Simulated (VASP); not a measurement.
Input of a VASP 6.6.1 run:

File INCAR:

```
PREC     = Accurate       # precision mode
ENCUT    = 500            # plane-wave cutoff, eV
EDIFF    = 1E-6           # SCF threshold, eV
ISMEAR   = -1             # smearing method
SIGMA    = 0.1            # smearing width, eV
LREAL    = False          # projectors in reciprocal space
LASPH    = True           # aspherical terms in the spheres
NELM     = 120            # most SCF steps
ALGO     = Normal         # electronic algorithm
ISIF     = 2              # what is computed and relaxed
LWAVE    = False          # write WAVECAR
LCHARG   = True           # write CHGCAR
LELF     = True           # ELF
LVHAR    = True         
NBANDS   = 13             # bands
GGA_COMPAT= False
```

File KPOINTS:

```
Automatic mesh
0
Gamma
  18 18 18
```

POSCAR

```
Ge
1.0
   -1.6480415715      1.6480415715      1.6480415715
    1.6480415715     -1.6480415715      1.6480415715
    1.6480415715      1.6480415715     -1.6480415715
Ge
1
Direct
    0.0000000000      0.0000000000      0.0000000000
```

Potentials or basis: VASP PAW LDA potentials, release 64 (Ge_d).

The run is started by

```sh
$ cat potpaw_LDA.64/Ge_d/POTCAR > POTCAR
$ mpirun -np 1 vasp_std > vasp.out
```

**Question.** What does it give for the pressure?

**Answer.** 0.1 GPa.

**Question.** Predict the band gap on the k mesh.

**Answer.** Zero (bands 7 and 8 overlap by 12.76 eV).

Time and hardware: the LDA single point behind this needed 50 s of wall time on one MPI rank of Intel Xeon 8481C. The host was shared with other jobs.
